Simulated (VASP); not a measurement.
# Y12Au7 (a cell with a defect) in VASP: single point with PBE

Aim: the single point of Y12Au7 (a cell with a defect) with PBE.

Program: VASP 6.6.1. These are calculated values, not measurements. Logs are shortened: lines on timing, memory, paths and dates and some standing lists are left out, and cuts for length are marked.

### 1 The cell of the first run

The cell holds a defect, 19 atoms: a = 8.007 Å, b = 8.007 Å, c = 7.764 Å, α = 90.00°, β = 90.00°, γ = 90.00°.

### 2 Single point, PBE

Input file INCAR:

```
PREC = Accurate ; ENCUT = 400
EDIFF = 1E-6 ; ISMEAR = 0
SIGMA = 0.1 ; LREAL = F
LASPH = T ; NELM = 120
ALGO = Normal ; ISIF = 2
LWAVE = F ; LCHARG = F
GGA = PE ; NBANDS = 120
GGA_COMPAT = F
```

Input file KPOINTS:

```
Automatic mesh
0
Gamma
  2 2 2
```

Input file POSCAR:

```
Y12Au7
1.0
    8.0071580000      0.0000000000      0.0000000000
    0.0000000000      8.0071580000      0.0000000000
    0.0000000000      0.0000000000      7.7637340000
Au Y
7 12
Direct
    0.6286324062      0.1297918687      0.0003459675
    0.8666033566      0.6320848171      0.0002748677
    0.3698832969      0.8710436337      0.0005673816
    0.1308040880      0.3677544517      0.0003193051
    0.3732500345     -0.1256064886      0.5001724686
    0.8664271393      0.6318309193      0.5005802620
    0.1304517783      0.3677448353      0.5004456618
   -0.0033583701     -0.0003504364      0.0004933193
    0.4983378622      0.4978162040      0.0004591863
    0.1648360130      0.6660256985      0.2467411944
    0.3331584065      0.1636475763      0.2489764590
    0.8313188025      0.3327698792      0.2470597267
    0.6624598890      0.8341004386      0.2488821745
    0.0027547852     -0.0031595480      0.5004549357
    0.4956124258      0.5039624546      0.5004320086
    0.1650154774      0.6662584902      0.7540689828
    0.3329479698      0.1634055429      0.7518647599
    0.8314454392      0.3327220469      0.7537629445
    0.6622957858      0.8342300726      0.7518637295
```

Potentials or basis: VASP PAW PBE potentials, release 64 (Au, Y_sv).

On the command line:

```console
> cat potpaw_PBE.64/Au/POTCAR potpaw_PBE.64/Y_sv/POTCAR > POTCAR
> mpirun -np 1 vasp_std > vasp.out
```

OUTCAR:

```text
PREC = Accurate
   ENCUT = 400
   EDIFF = 1E-6
   ISMEAR = 0
   LREAL = F
   LASPH = T
   NELM = 120
   ISIF = 2
   GGA = PE

 ion  position               nearest neighbor table
   1  0.629  0.130  0.000-   3 2.93  18 2.99  12 2.99  19 3.07  11 3.07  17 3.07  13 3.07   8 3.13
                             9 3.13
   2  0.867  0.632  0.000-   4 2.99  13 3.00  19 3.00  10 3.07  16 3.07  18 3.08  12 3.08   8 3.12
                             9 3.14
   3  0.370  0.871  0.001-   1 2.93  16 3.01  10 3.01  13 3.05  11 3.05  17 3.05  19 3.05   9 3.16
                             8 3.16
   4  0.131  0.368  0.000-   2 2.99  17 3.00  11 3.00  10 3.07  16 3.07  18 3.08  12 3.08   9 3.12
                             8 3.14
   5  0.373  0.874  0.500-  11 3.04  13 3.05  17 3.05  19 3.05  10 3.07  16 3.07  15 3.12  14 3.12

   6  0.866  0.632  0.501-   7 2.99  19 3.02  13 3.02  16 3.11  10 3.11  18 3.11  12 3.11  14 3.12
                            15 3.14
   7  0.130  0.368  0.500-   6 2.99  17 3.02  11 3.02  10 3.11  16 3.11  18 3.11  12 3.11  15 3.12
                            14 3.14
   8  0.997  1.000  0.000-   2 3.12   1 3.13   4 3.14   3 3.16  12 3.54  18 3.54  16 3.55  10 3.55
                            13 3.55  19 3.56  17 3.56  11 3.56  14 3.88  14 3.88
   9  0.498  0.498  0.000-   4 3.12   1 3.13   2 3.14   3 3.16  12 3.54  18 3.54  10 3.55  16 3.55
                            11 3.55  17 3.56  13 3.56  19 3.56  15 3.88  15 3.88
  10  0.165  0.666  0.247-   3 3.01   2 3.07   4 3.07   5 3.07   7 3.11   6 3.11  15 3.55  14 3.55
                             9 3.55   8 3.55  12 3.78  16 3.82  16 3.94  13 4.21  11 4.21  13 4.24
  11  0.333  0.164  0.249-   4 3.00   7 3.02   5 3.04   3 3.05   1 3.07  14 3.55   9 3.55   8 3.56
                            15 3.60  13 3.73  17 3.86  17 3.90  10 4.21  12 4.21  12 4.24  10 4.24
  12  0.831  0.333  0.247-   1 2.99   2 3.08   4 3.08   7 3.11   6 3.11   9 3.54   8 3.54  15 3.60
                            14 3.60  10 3.78  18 3.83  18 3.93  11 4.21  13 4.22  13 4.24  11 4.24
  13  0.662  0.834  0.249-   2 3.00   6 3.02   5 3.05   3 3.05   1 3.07  15 3.55   8 3.55   9 3.56
                            14 3.60  11 3.73  19 3.86  19 3.91  10 4.21  12 4.22  12 4.24  10 4.24
  14  0.003  0.997  0.500-   6 3.12   5 3.12   7 3.14  16 3.55  17 3.55  10 3.55  11 3.55  19 3.60
                            13 3.60  18 3.60  12 3.60   8 3.88   8 3.88
  15  0.496  0.504  0.500-   7 3.12   5 3.12   6 3.14  16 3.55  10 3.55  19 3.55  13 3.55  11 3.60
                            17 3.60  12 3.60  18 3.60   9 3.88   9 3.88
  16  0.165  0.666  0.754-   3 3.01   2 3.07   4 3.07   5 3.07   6 3.11   7 3.11  14 3.55  15 3.55
                             9 3.55   8 3.55  18 3.78  10 3.82  10 3.94  17 4.20  19 4.20  19 4.24
  17  0.333  0.163  0.752-   4 3.00   7 3.02   5 3.05   3 3.05   1 3.07  14 3.55   9 3.56   8 3.56
                            15 3.60  19 3.73  11 3.86  11 3.90  16 4.20  18 4.22  18 4.24  16 4.25
  18  0.831  0.333  0.754-   1 2.99   2 3.08   4 3.08   6 3.11   7 3.11   9 3.54   8 3.54  15 3.60
                            14 3.60  16 3.78  12 3.83  12 3.93  19 4.22  17 4.22  19 4.24  17 4.24
  19  0.662  0.834  0.752-   2 3.00   6 3.02   5 3.05   3 3.05   1 3.07  15 3.55   8 3.56   9 3.56
                            14 3.60  17 3.73  13 3.86  13 3.91  16 4.20  18 4.22  18 4.24  16 4.24

  LATTYP: Found a simple tetragonal cell.
 ALAT       =     8.0071580000
 C/A-ratio  =     0.9695992011

[... 171 lines left out ...]
  Fermi-wavevector in a.u.,A,eV,Ry     =   1.225879  2.316576 20.446570  1.502781
  Thomas-Fermi vector in A             =   2.360901
   LORBIT       =      0    0 simple, 1 ext, 2 COOP (PROOUT), +10 PAW based schemes
   GGA     = PE    functional components
   LHFCALC =     F    Hartree Fock is set to
   AEXX    =    0.0000 exact exchange contribution
   IVDW    =     0    specifies the selected vdW correction
   LEPSILON=     F    determine dielectric tensor
   LRPA    =     F    only Hartree local field effects (RPA)
 non-spin polarized calculation
 Gauss-broadening in eV      SIGMA  =   0.10
  energy-cutoff  :      400.00
  volume of cell :      497.77
 maximum number of plane-waves:      9098
 NGX is ok and might be reduce to    54
   NGX = 27   NGY = 27   NGZ = 25

 number of electron     208.9999996 magnetization

 Free energy of the ion-electron system (eV)
  ---------------------------------------------------
  ext. energy  EPLUGINS =         0.00000000
  ---------------------------------------------------
  free energy    TOTEN  =      -111.83503133 eV

  energy without entropy =     -111.71997202  energy(sigma->0) =     -111.77750168

 E-fermi :   4.9815     XC(G=0): -10.3062

 val. band max:        4.9531025984   @ k =   0.5000   0.0000   0.0000
 cond. band min:       4.9927688463   @ k =   0.5000   0.0000   0.5000
 fundamental gap:      0.0396662480
 Fermi energy:         4.9815064705

 k-point     1 :       0.0000    0.0000    0.0000
  band No.  band energies     occupation
      1     -38.0280      2.00000
      2     -38.0175      2.00000
      3     -37.9819      2.00000
      4     -37.9695      2.00000
      5     -37.9648      2.00000
      6     -37.9647      2.00000
[... 941 lines left out ...]
    115       5.7534      0.00000
    116       5.8906      0.00000
 [bands above 116 left out]

------------------------ aborting loop because EDIFF is reached ----------------------------------------

  FORCE on cell =-STRESS in cart. coord.  units (eV):
  Direction    XX          YY          ZZ          XY          YZ          ZX
  --------------------------------------------------------------------------------------
  -------------------------------------------------------------------------------------
  Total        4.2458790      4.2416755      1.5082193     -1.1018629      0.0035126     -0.0052988
  in kB       13.6662939     13.6527640      4.8545349     -3.5465876      0.0113061     -0.0170554
  external PRESSURE =      10.7245309 kB  Pullay stress =       0.0000000 kB

 VOLUME and BASIS-vectors are now :
 -----------------------------------------------------------------------------
  energy-cutoff  :      400.00
  volume of cell :      497.77
      direct lattice vectors                 reciprocal lattice vectors
     8.007158000  0.000000000  0.000000000     0.124888256  0.000000000  0.000000000
     0.000000000  8.007158000  0.000000000     0.000000000  0.124888256  0.000000000
     0.000000000  0.000000000  7.763734000     0.000000000  0.000000000  0.128804001

 POSITION                                       TOTAL-FORCE (eV/Angst)
 -----------------------------------------------------------------------------------
      5.03356      1.03926      0.00269         0.006593      0.007613      0.000927
      6.93903      5.06120      0.00213         0.002117     -0.002833      0.000825
      2.96171      6.97458      0.00440        -0.004515     -0.003759     -0.000399
      1.04737      2.94467      0.00248         0.000273      0.003282      0.001609
      2.98867      7.00141      3.88321        -0.010389     -0.008984      0.001804
      6.93762      5.05917      3.88637         0.017241      0.002596     -0.002277
[... 11 lines left out ...]
      6.65752      2.66416      5.85202        -0.001501     -0.002268      0.001548
      5.30311      6.67981      5.83727         0.004975     -0.002533      0.000781
 -----------------------------------------------------------------------------------
    total drift:                                0.000520      0.000163      0.000290

  FREE ENERGIE OF THE ION-ELECTRON SYSTEM (eV)
  ---------------------------------------------------
  free  energy   TOTEN  =      -111.8350313310 eV

  energy  without entropy=     -111.7199720211  energy(sigma->0) =     -111.77750168
```

OSZICAR:

```text
N       E                     dE             d eps       ncg     rms          rms(c)
DAV:   1     0.130516738315E+04    0.13052E+04   -0.88926E+04  1920   0.139E+03
DAV:   2     0.142769538956E+02   -0.12909E+04   -0.12420E+04  2064   0.381E+02
DAV:   3    -0.103068463826E+03   -0.11735E+03   -0.11380E+03  2792   0.762E+01
DAV:   4    -0.118032580660E+03   -0.14964E+02   -0.14799E+02  3072   0.214E+01
DAV:   5    -0.118980626523E+03   -0.94805E+00   -0.94513E+00  2720   0.552E+00    0.102E+02
DAV:   6    -0.112971887017E+03    0.60087E+01   -0.23086E+01  2392   0.141E+01    0.562E+01
DAV:   7    -0.112000565215E+03    0.97132E+00   -0.79415E+00  2136   0.752E+00    0.173E+01
DAV:   8    -0.111891827988E+03    0.10874E+00   -0.24187E+00  2512   0.468E+00    0.339E+00
DAV:   9    -0.111848193699E+03    0.43634E-01   -0.32961E-01  2440   0.187E+00    0.201E+00
DAV:  10    -0.111835445827E+03    0.12748E-01   -0.89336E-02  2336   0.105E+00    0.761E-01
DAV:  11    -0.111834902789E+03    0.54304E-03   -0.13548E-02  2424   0.381E-01    0.244E-01
DAV:  12    -0.111834989818E+03   -0.87029E-04   -0.14950E-03  2688   0.120E-01    0.109E-01
DAV:  13    -0.111835019763E+03   -0.29944E-04   -0.24942E-04  2504   0.521E-02    0.489E-02
DAV:  14    -0.111835027071E+03   -0.73080E-05   -0.36635E-05  2384   0.220E-02    0.211E-02
DAV:  15    -0.111835031580E+03   -0.45093E-05   -0.73939E-06  2248   0.861E-03    0.106E-02
DAV:  16    -0.111835031331E+03    0.24894E-06   -0.13652E-06  1368   0.474E-03
   1 F= -.11183503E+03 E0= -.11177750E+03  d E =-.115059E+00
```

stdout:

```text
POSCAR found type information on POSCAR AuY
 POSCAR found :  2 types and      19 ions
 scaLAPACK will be used
 -----------------------------------------------------------------------------
|                                                                             |
|                                                                             |
|     You have a (more or less) 'large supercell' and for larger cells it     |
|     might be more efficient to use real-space projection operators.         |
|     Therefore, try LREAL= Auto in the INCAR file.                           |
|     Mind: For very accurate calculation, you might also keep the            |
|     reciprocal projection scheme (i.e. LREAL=.FALSE.).                      |
|                                                                             |
 -----------------------------------------------------------------------------

 LDA part: xc-table for (Slater+PW92), standard interpolation
 POSCAR, INCAR and KPOINTS ok, starting setup
 FFT: planning ... GRIDC
 FFT: planning ... GRID_SOFT
 FFT: planning ... GRID
 WAVECAR not read
 entering main loop
```

Wall time 11 min (1 thread of Intel Xeon Platinum 8375C at 2.90GHz (Ice Lake), shared host); peak memory 0.51 GiB.

What came out:

| Item | Value |
| --- | --- |
| Free energy | -111.8350 eV |
| Pressure | 1.1 GPa |
| Largest force | 0.018 eV/Å |
| Band gap on the k mesh | zero (an odd number of electrons rules out a gap without spin polarisation) |

Forces in eV/Å, atoms in the order of the input:
```
Au   0.007  0.008  0.001
Au   0.002 -0.003  0.001
Au  -0.005 -0.004  0.000
Au   0.000  0.003  0.002
Au  -0.010 -0.009  0.002
Au   0.017  0.003 -0.002
Au   0.007  0.013  0.000
Y    0.004 -0.002 -0.001
Y   -0.002  0.002 -0.002
Y   -0.003 -0.001 -0.004
Y   -0.005  0.007 -0.001
Y    0.001 -0.002 -0.001
Y    0.006  0.000  0.000
Y   -0.002 -0.013 -0.002
Y   -0.017 -0.001  0.001
Y   -0.004 -0.005  0.004
Y   -0.001  0.009  0.000
Y   -0.002 -0.002  0.002
Y    0.005 -0.003  0.001
```

Stress tensor (GPa, compression positive):
```
 1.37 -0.35  0.00
-0.35  1.37  0.00
 0.00  0.00  0.49
```

Caveat: the k points lie up to 0.40 Å⁻¹ apart, too coarse for converged energies and pressures of a metal; spin-orbit coupling is left out, which moves the levels of the heavy elements.

The gap in the log of VASP goes by the Fermi energy; the results here count the filled bands.